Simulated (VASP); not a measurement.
# TaN in VASP: a series of runs, part 3 of 3

VASP 6.6.1.

### 4 Single point, PBEsol (one atom moved)

File INCAR:

```
SYSTEM = TaN
PREC = Accurate
ENCUT = 700
EDIFF = 1E-6
ISMEAR = 0
SIGMA = 0.1
LREAL = .FALSE.
LASPH = .TRUE.
NELM = 120
ALGO = Normal
ISIF = 2
LWAVE = .FALSE.
LCHARG = .TRUE.
GGA = PS
LELF = .TRUE.
LVHAR = .TRUE.
NBANDS = 36
GGA_COMPAT = .FALSE.
```

File KPOINTS:

```
Automatic mesh
0
G
  9 9 10
  0 0 0
```

File POSCAR:

```
TaN
1.0
    5.1849992558      0.0000000000      0.0000000000
   -2.5924996279      4.4903410741      0.0000000000
    0.0000000000      0.0000000000      2.9080000000
Ta N
3 3
Direct
    0.0000000000      0.0000000000      0.0000000000
    0.3333333333      0.6666666667      0.5000000000
    0.6716774219      0.3433548438      0.5000000000
    0.5000000000      0.0000000000      0.0000000000
    0.5000000000      0.5000000000      0.0000000000
    0.0000000000      0.5000000000      0.0000000000
```

Potentials or basis: VASP PAW PBE potentials, release 64 (Ta_sv_GW, N).

Launch:

```
> cat potpaw_PBE.64/Ta_sv_GW/POTCAR potpaw_PBE.64/N/POTCAR > POTCAR
> mpirun -np 1 vasp_std > vasp.out
```

OUTCAR:

```text
SYSTEM = TaN
   PREC = Accurate
   ENCUT = 700
   EDIFF = 1E-6
   ISMEAR = 0
   LREAL = .FALSE.
   LASPH = .TRUE.
   NELM = 120
   ISIF = 2
   GGA = PS

 ion  position               nearest neighbor table
   1  0.000  0.000  0.000-   3 3.29   3 3.29
   2  0.333  0.667  0.500-   4 2.09   4 2.09   6 2.09   6 2.09   5 2.09   5 2.09   3 2.97   3 2.97
                             3 3.04
   3  0.672  0.343  0.500-   5 2.07   6 2.07   5 2.07   6 2.07   4 2.12   4 2.12   2 2.97   2 2.97
                             2 3.04   1 3.29   1 3.29
   4  0.500  0.000  0.000-   2 2.09   2 2.09   3 2.12   3 2.12
   5  0.500  0.500  0.000-   3 2.07   3 2.07   2 2.09   2 2.09
   6  0.000  0.500  0.000-   3 2.07   3 2.07   2 2.09   2 2.09

  LATTYP: Found a hexagonal cell.
 ALAT       =     5.1849992558
 C/A-ratio  =     0.5608486822

  Lattice vectors:

 A1 = (   5.1849992558,   0.0000000000,   0.0000000000)
 A2 = (  -2.5924996279,   4.4903410741,   0.0000000000)
 A3 = (   0.0000000000,   0.0000000000,   2.9080000000)

Analysis of symmetry for initial positions (statically):
=====================================================================
 Subroutine PRICEL returns:
 Original cell was already a primitive cell.

 Routine SETGRP: Setting up the symmetry group for a
 hexagonal supercell.

 Subroutine GETGRP returns: Found  4 space group operations
 (whereof  4 operations were pure point group operations)
 out of a pool of 24 trial point group operations.

The static configuration has the point symmetry C_2v.

Analysis of symmetry for dynamics (positions and initial velocities):
=====================================================================
 Subroutine PRICEL returns:
 Original cell was already a primitive cell.

 Routine SETGRP: Setting up the symmetry group for a
 hexagonal supercell.

 Subroutine GETGRP returns: Found  4 space group operations
 (whereof  4 operations were pure point group operations)
 out of a pool of 24 trial point group operations.

The dynamic configuration has the point symmetry C_2v.

 Subroutine INISYM returns: Found  4 space group operations
 (whereof  4 operations are pure point group operations),
 and found     1 'primitive' translations

----------------------------------------------------------------------------------------

                                     Primitive cell

  volume of cell :      67.7053

  direct lattice vectors                    reciprocal lattice vectors
     5.184999256  0.000000000  0.000000000     0.192864059  0.111350116  0.000000000
    -2.592499628  4.490341074  0.000000000     0.000000000  0.222700232  0.000000000
     0.000000000  0.000000000  2.908000000     0.000000000  0.000000000  0.343878955

  length of vectors
     5.184999256  5.184999256  2.908000000     0.222700232  0.222700232  0.343878955

  position of ions in fractional coordinates (direct lattice)
     0.000000000  0.000000000  0.000000000
     0.333333333  0.666666667  0.500000000
     0.671677422  0.343354844  0.500000000
     0.500000000  0.000000000  0.000000000
     0.500000000  0.500000000  0.000000000
     0.000000000  0.500000000  0.000000000

  ion indices of the primitive-cell ions
   primitive index   ion index
                 1           1
                 2           2
                 3           3
                 4           4
[... 34 lines left out ...]
  0.222222 -0.000000  0.000000      4.000000
  0.000000  0.222222  0.000000      2.000000
  0.333333 -0.000000  0.000000      4.000000
[... 16 lines left out ...]
 -0.222222 -0.444444  0.000000      4.000000
  0.444444  0.333333  0.000000      4.000000
 [... further k-points ...]
   k-points           NKPTS =    150   k-points in BZ     NKDIM =    150   number of bands    NBANDS=     36
   number of dos      NEDOS =    301   number of ions     NIONS =      6
   total plane-waves  NPLWV =  64512
   dimension x,y,z NGX =    48 NGY =   48 NGZ =   28
   dimension x,y,z NGXF=    96 NGYF=   96 NGZF=   56
   ions per type =               3   3
   NGX,Y,Z   is equivalent  to a cutoff of  15.39, 15.39, 16.01 a.u.
   NGXF,Y,Z  is equivalent  to a cutoff of  30.78, 30.78, 32.01 a.u.
 SYSTEM =  TaN
   PREC   = accura    normal or accurate (medium, high low for compatibility)
   ISTART =      0    job   : 0-new  1-cont  2-samecut
   ICHARG =      2    charge: 1-file 2-atom 10-const
   ISPIN  =      1    spin polarized calculation?
   LNONCOLLINEAR =      F non collinear calculations
   LSORBIT =      F    spin-orbit coupling
   LASPH  =      T    aspherical Exc in radial PAW
   ENCUT  =  700.0 eV  51.45 Ry    7.17 a.u.  11.19 11.19  6.27*2*pi/ulx,y,z
   NELM   =    120;   NELMIN=  2; NELMDL= -5     # of ELM steps
   EDIFF  = 0.1E-05   stopping-criterion for ELM
   LREAL  =      F    real-space projection
   EDIFFG = 0.1E-04   stopping-criterion for IOM
   NSW    =      0    number of steps for IOM
   IBRION =     -1    ionic relax: 0-MD 1-quasi-New 2-CG
   NFREE  =      0    steps in history (QN), initial steepest desc. (CG)
   ISIF   =      2    stress and relaxation
   ISYM   =      2    0-nonsym 1-usesym 2-fastsym
   POTIM  = 0.5000    time-step for ionic-motion
   TEBEG  =    0.0;   TEEND  =   0.0 temperature during run
   PSTRESS=    0.0 pullay stress
   NELECT =      54.0000    total number of electrons
   NUPDOWN=      -1.0000    fix difference up-down
   EMIN   =  10.00;   EMAX   =-10.00  energy-range for DOS
   EFERMI =   0.00;   METHOD = LEGACY
   ISMEAR =     0;   SIGMA  =   0.10  broadening in eV -4-tet -1-fermi 0-gaus
   EFERMI_NEDOS =   21; number of points for ismear=-14 and -15
   IALGO  =     38    algorithm
   IMIX   =      4    mixing-type and parameters
     AMIX     =   0.40;   BMIX     =  1.00
     AMIX_MAG =   1.60;   BMIX_MAG =  1.00
  volume/ion in A,a.u.               =      11.28        76.15
  Fermi-wavevector in a.u.,A,eV,Ry     =   1.518210  2.869002 31.360920  2.304963
  Thomas-Fermi vector in A             =   2.627362
   LORBIT       =      0    0 simple, 1 ext, 2 COOP (PROOUT), +10 PAW based schemes
   GGA     = PS    functional components
   LHFCALC =     F    Hartree Fock is set to
   AEXX    =    0.0000 exact exchange contribution
   IVDW    =     0    specifies the selected vdW correction
   LEPSILON=     F    determine dielectric tensor
   LRPA    =     F    only Hartree local field effects (RPA)
 non-spin polarized calculation
 Gauss-broadening in eV      SIGMA  =   0.10
  energy-cutoff  :      700.00
  volume of cell :       67.71
 maximum number of plane-waves:      2870
 NGX is ok and might be reduce to    48

 number of electron      54.0000001 magnetization

 Free energy of the ion-electron system (eV)
  ---------------------------------------------------
  ext. energy  EPLUGINS =         0.00000000
  ---------------------------------------------------
  free energy    TOTEN  =       -76.31714055 eV

  energy without entropy =      -76.31483879  energy(sigma->0) =      -76.31598967

 E-fermi :  11.9577     XC(G=0): -13.5525

 val. band max:       11.9405214724   @ k =   0.0000   0.0000   0.2000
 cond. band min:      11.9734608159   @ k =   0.0000   0.0000   0.2000
 fundamental gap:      0.0329393435
 Fermi energy:        11.9576727241

 k-point     1 :       0.0000    0.0000    0.0000
  band No.  band energies     occupation
      1     -57.1668      2.00000
      2     -57.1176      2.00000
      3     -56.8558      2.00000
      4     -24.0684      2.00000
      5     -23.9913      2.00000
      6     -23.6577      2.00000
[... 925 lines left out ...]
     35      15.2368      0.00000
     36      15.5129      0.00000

 [... further k-points ...]

------------------------ aborting loop because EDIFF is reached ----------------------------------------

  FORCE on cell =-STRESS in cart. coord.  units (eV):
  Direction    XX          YY          ZZ          XY          YZ          ZX
  --------------------------------------------------------------------------------------
  -------------------------------------------------------------------------------------
  Total        1.3880470      0.1987415      0.6414058      0.0000000      0.0000000      0.0000000
  in kB       32.8467449      4.7030177     15.1782259      0.0000000      0.0000000      0.0000000
  external PRESSURE =      17.5759961 kB  Pullay stress =       0.0000000 kB

 VOLUME and BASIS-vectors are now :
 -----------------------------------------------------------------------------
  energy-cutoff  :      700.00
  volume of cell :       67.71
      direct lattice vectors                 reciprocal lattice vectors
     5.184999256  0.000000000  0.000000000     0.192864059  0.111350116  0.000000000
    -2.592499628  4.490341074  0.000000000     0.000000000  0.222700232  0.000000000
     0.000000000  0.000000000  2.908000000     0.000000000  0.000000000  0.343878955

 POSITION                                       TOTAL-FORCE (eV/Angst)
 -----------------------------------------------------------------------------------
      0.00000      0.00000      0.00000         0.000000      0.110970      0.000000
     -0.00000      2.99356      1.45400         0.000000      0.387215      0.000000
      2.59250      1.54178      1.45400        -0.000000     -1.224078      0.000000
      2.59250      0.00000      0.00000         0.000000      0.444305      0.000000
      1.29625      2.24517      0.00000        -0.209450      0.140794      0.000000
     -1.29625      2.24517      0.00000         0.209450      0.140794      0.000000
 -----------------------------------------------------------------------------------
    total drift:                                0.000001     -0.000096      0.000000

  FREE ENERGIE OF THE ION-ELECTRON SYSTEM (eV)
  ---------------------------------------------------
  free  energy   TOTEN  =       -76.3171405501 eV

  energy  without entropy=      -76.3148387929  energy(sigma->0) =      -76.31598967
```

Run time: 7.4 min. Hardware: 1 thread of AMD EPYC 9R45 (Zen 5), shared host; peak memory 0.55 GiB.

Results:

| Item | Value |
| --- | --- |
| Free energy | -76.3171 eV |
| Pressure | 1.8 GPa |
| Largest force | 1.224 eV/Å |
| Band gap on the k mesh | zero (bands 27 and 28 overlap by 2.21 eV) |

Forces on the atoms (eV/Å):
```
Ta   0.000  0.111  0.000
Ta   0.000  0.387  0.000
Ta   0.000 -1.224  0.000
N    0.000  0.444  0.000
N   -0.209  0.141  0.000
N    0.209  0.141  0.000
```

Caveat: the cell differs from its parent crystal (one atom moved); the PAW data sets were made with another functional, which shifts forces and pressure a little; spin-orbit coupling is left out, which moves the levels of the heavy elements.

### 5 Summary

| potentials or basis | cell | k mesh | cutoff (eV) | gap on the mesh (eV) | pressure (GPa) | largest force (eV/Å) |
| --- | --- | --- | --- | --- | --- | --- |
| VASP PAW PBE potentials, release 64 (Ta_sv_GW, N) | a = 2.904, b = 9.015, c = 5.205 Å, angles 30.0, 90.0, 90.0°, 6 atoms, atomic positions A | 12 × 4 × 13 | 600 | none | 0.1 | 0.01 |
| VASP PAW PBE potentials, release 64 (Ta_pv, N) | a = 5.205, b = 5.205, c = 2.904 Å, angles 90.6, 88.9, 120.0°, 6 atoms, atomic positions B | 12 × 12 × 12 | 520 | none | 1.0 | - |
| VASP PAW PBE potentials, release 64 (Ta_sv_GW, N) | a = 5.185, b = 5.185, c = 2.908 Å, angles 90.0, 90.0, 120.0°, 6 atoms, atomic positions C | 9 × 9 × 10 | 700 | none | 1.8 | 1.22 |

Alike in all rows: task single point; level PBEsol; no spin polarisation; smearing gaussian 0.1 eV.

Caveats: the PAW data sets were made with another functional, which shifts forces and pressure a little; spin-orbit coupling is left out, which moves the levels of the heavy elements.

Absolute energies hang on the potentials; compare differences alone.

The gap in the log of VASP goes by the Fermi energy; the results here count the filled bands.